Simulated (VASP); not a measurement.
Input of a VASP 6.6.1 run:

INCAR

```
SYSTEM = Ge
ALGO = Normal
EDIFF = 1E-6
ENCUT = 500
GGA = PS
GGA_COMPAT = .FALSE.
ISIF = 2
ISMEAR = 0
LASPH = .TRUE.
LCHARG = .FALSE.
LREAL = .FALSE.
LWAVE = .FALSE.
NBANDS = 21
NELM = 120
PREC = Accurate
SIGMA = 0.1
```

KPOINTS

```
k-points
0
G
  12 12 12
  0 0 0
```

POSCAR

```
Ge
1.0
    0.0000000000      2.8378824549      2.8378824549
    2.8378824549      0.0000000000      2.8378824549
    2.8378824549      2.8378824549      0.0000000000
Ge
2
Direct
    0.0000000000      0.0000000000      0.0000000000
    0.2500000000      0.2500000000      0.2500000000
```

Potentials or basis: VASP PAW PBE potentials, release 64 (Ge_d).

Run with:

```sh
$ cat potpaw_PBE.64/Ge_d/POTCAR > POTCAR
$ mpirun -np 1 vasp_std > vasp.out
```

(1) Predict the pressure.

(2) What does it give for the band gap on the k mesh?

Results:

(1) -0.5 GPa.

(2) zero (filled and empty bands touch).

Caveat: semilocal functionals underestimate gaps, and a narrow one can read as zero; the PAW data sets were made with another functional, which shifts forces and pressure a little.

Cost: the PBEsol single point behind this (2 atoms in its input) took 43 s of wall time on one MPI rank of Intel Xeon 8481C. The host was shared, so the time is rough.
